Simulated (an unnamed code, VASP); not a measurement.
# Two plane-wave programs on HPt6

Contents of INCAR:

```
PREC = Accurate
ENCUT = 520
EDIFF = 1E-6
ISMEAR = -1
SIGMA = 0.05
LREAL = False
LASPH = True
NELM = 60
ALGO = Normal
ISIF = 2
LWAVE = False
LCHARG = False
LDIPOL = True
IDIPOL = 3
DIPOL = 0.5 0.5 0.465
GGA = PE
NBANDS = 74
```

The input KPOINTS:

```
Automatic mesh
0
Gamma
  6 6 1
```

Contents of POSCAR:

```
HPt6
1.0
    5.5377774675      0.0000000000      0.0000000000
   -2.7688887338      4.7958559674      0.0000000000
    0.0000000000      0.0000000000     23.2715763682
Pt H
12 2
Direct
    0.3333333333      0.1666666667      0.3437670003
    0.3333333333      0.6666666667      0.3437670003
    0.8333333333      0.1666666667      0.3437670003
    0.8333333333      0.6666666667      0.3437670003
    0.6666666667      0.3333333333      0.4409150468
    0.6666666667      0.8333333333      0.4409150468
    0.1666666667      0.3333333333      0.4409150468
    0.1666666667      0.8333333333      0.4409150468
    0.0000000000      0.5000000000      0.5380630934
    0.0000000000      0.0000000000      0.5380630934
    0.5000000000      0.5000000000      0.5380630934
    0.5000000000      0.0000000000      0.5380630934
    0.1666666667      0.3333333333      0.5913469784
    0.1666666667      0.3333333333      0.6235751347
```

Contents of input.yaml:

```yaml
crystal:
  lattice:
    - [5.5377774675, 0.0, 0.0]
    - [-2.7688887338, 4.7958559674, 0.0]
    - [0.0, 0.0, 23.2715763682]
  atoms:
    - { symbol: Pt, position: [0.3333333333, 0.1666666667, 0.3437670003] }
    - { symbol: Pt, position: [0.3333333333, 0.6666666667, 0.3437670003] }
    - { symbol: Pt, position: [0.8333333333, 0.1666666667, 0.3437670003] }
    - { symbol: Pt, position: [0.8333333333, 0.6666666667, 0.3437670003] }
    - { symbol: Pt, position: [0.6666666667, 0.3333333333, 0.4409150468] }
    - { symbol: Pt, position: [0.6666666667, 0.8333333333, 0.4409150468] }
    - { symbol: Pt, position: [0.1666666667, 0.3333333333, 0.4409150468] }
    - { symbol: Pt, position: [0.1666666667, 0.8333333333, 0.4409150468] }
    - { symbol: Pt, position: [0.0, 0.5, 0.5380630934] }
    - { symbol: Pt, position: [0.0, 0.0, 0.5380630934] }
    - { symbol: Pt, position: [0.5, 0.5, 0.5380630934] }
    - { symbol: Pt, position: [0.5, 0.0, 0.5380630934] }
    - { symbol: H, position: [0.1666666667, 0.3333333333, 0.5913469784] }
    - { symbol: H, position: [0.1666666667, 0.3333333333, 0.6235751347] }
hamiltonian:
  xc: pbe
  pseudopotentials: { kind: paw }
kpoints:
  mp_grid: { grid: [6, 6, 1] }
scf:
  occupations: { method: fermi_dirac, width: 0.05 }
output:
  forces: true
  eigenvalues: true
  write_density: true
  write_potential: true
  elf: true
  volumetric_format: npy
efield:
  axis: 3
  dipole_correction: true
  ramp_width: 0.04
```

Alike in both runs: task single point; functional PBE; k mesh 6 × 6 × 1; occupations fermi-dirac, width 0.05 eV; no spin polarisation.

```csv
,VASP,unnamed code
version,VASP 6.6.1,unnamed code
potentials or method,"VASP PAW PBE potentials, release 64 (Pt, H)",unnamed-code PAW
plane-wave cutoff (eV),520,420
valence electrons in the cell,122,218
```

The unnamed code gave:

```
gap on the k mesh at the Fermi level (eV) : none
rms of the force components (eV/Å)        : 0.489
```

Task: Which values does VASP return?

Result: gap on the k mesh at the Fermi level (eV): none; rms of the force components (eV/Å): 0.483.

Atom by atom the forces differ by 0.011 eV/Å (rms over components). A gap of «none» marks a metal or a gap that the smearing closes. VASP's potentials hold 122 valence electrons a cell and the unnamed code's 218, so a difference there can come from the potentials and not from the codes.

Neither program's run includes spin-orbit coupling.

Time and hardware:

- unnamed code: 19 s of wall time on 4 threads of an Arm Neoverse V2, started by `dft run input.yaml --threads 4 --pin off --max-ram 11264MiB --backend cpu --events-out ev --progress --plain --runs-dir out`.

Each time is that of a single run on a host shared with other jobs, which can slow it. A run may also have computed things that aren't shown. The unnamed code was a development build.
